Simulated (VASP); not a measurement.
Input of a VASP 6.6.1 run:

Contents of INCAR:

```
SYSTEM = AlIn2As3
  PREC = Accurate
  ENCUT = 520
  EDIFF = 1E-7
  ISMEAR = 0
  SIGMA = 0.1
  LREAL = .FALSE.
  LASPH = .TRUE.
  NELM = 80
  ALGO = Normal
  ISIF = 2
  LWAVE = .FALSE.
  LCHARG = .FALSE.
  GGA = PE
  NBANDS = 31
```

File KPOINTS:

```
Automatic mesh
0
G
  6 6 6
  0 0 0
```

POSCAR

```
AlIn2As3
1.0
   -2.1293021626      2.1293021626      9.0432842244
    2.1293021626     -2.1293021626      9.0432842244
    2.1293021626      2.1293021626     -9.0432842244
Al In As
1 2 3
Direct
    0.2500000000      0.7500000000      0.5000000000
    0.5875155212      0.0875155212      0.5000000000
    0.9124844788      0.4124844788      0.5000000000
    0.0000000000      0.0000000000      0.0000000000
    0.6759418284      0.6759418284      0.0000000000
    0.3240581716      0.3240581716      0.0000000000
```

Potentials or basis: VASP PAW PBE potentials, release 64 (Al, In_d, As).

Run with:

```sh
$ cat potpaw_PBE.64/Al/POTCAR potpaw_PBE.64/In_d/POTCAR potpaw_PBE.64/As/POTCAR > POTCAR
$ mpirun -np 1 vasp_std > vasp.out
```

(1) Predict the band gap on the k mesh.

(2) Estimate the pressure.

(3) Predict the largest force.

Answers

(1) 0.12 eV.

(2) 0.1 GPa.

(3) 0.007 eV/Å.

Caveat: semilocal functionals underestimate gaps, and a narrow one can read as zero; spin-orbit coupling is left out, which moves the levels of the heavy elements.

Run time: the PBE single point behind this (6 atoms in its input) took 6.2 min (wall time) on one MPI rank of Intel Xeon 6975P-C (Granite Rapids). The host was shared, so the time is rough.
